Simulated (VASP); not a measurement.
Here is a VASP 6.6.1 calculation.

The input INCAR:

```
SYSTEM = CaSnF4
ALGO = Normal
EDIFF = 1E-6
ENCUT = 600
GGA = CA
GGA_COMPAT = .FALSE.
ISIF = 2
ISMEAR = 0
LASPH = .TRUE.
LCHARG = .FALSE.
LREAL = .FALSE.
LWAVE = .FALSE.
NBANDS = 35
NELM = 120
PREC = Accurate
SIGMA = 0.01
```

Contents of KPOINTS:

```
k-points
0
G
  4 4 3
  0 0 0
```

File POSCAR:

```
CaSnF4
1.0
    4.0500095778      0.0000000000      0.0000000000
    0.0000000000      4.0500095778      0.0000000000
    0.0000000000      0.0000000000      5.6513200197
Ca Sn F
1 1 4
Direct
    0.0000000000      0.0000000000      0.5000000000
    0.5000000000      0.5000000000      0.0000000000
    0.5000000000      0.0000000000      0.2657000000
    0.5000000000      0.0000000000      0.7343000000
    0.0000000000      0.5000000000      0.7343000000
    0.0000000000      0.5000000000      0.2657000000
```

Potentials or basis: VASP PAW LDA potentials, release 64 (Ca_sv, Sn_d, F).

Launch:

```sh
$ cat potpaw_LDA.64/Ca_sv/POTCAR potpaw_LDA.64/Sn_d/POTCAR potpaw_LDA.64/F/POTCAR > POTCAR
$ mpirun -np 1 vasp_std > vasp.out
```

Question: Estimate the band gap on the k mesh.

Answer: 3.48 eV (least direct gap 3.90 eV).

Question: Predict the largest force.

Answer: 0.075 eV/Å.

Question: What does it give for the pressure?

Answer: -7.1 GPa.

Stress tensor (GPa, compression positive):
```
-7.85  0.00  0.00
 0.00 -7.85  0.00
 0.00  0.00 -5.63
```

Caveat: the cell stands under tension; spin-orbit coupling is left out, which moves the levels of the heavy elements. A k mesh can miss the band edges.

The LDA single point behind this (6 atoms in its input) needed 22 s of wall time on one MPI rank of Intel Xeon 8481C. The host was shared, so the time is rough.
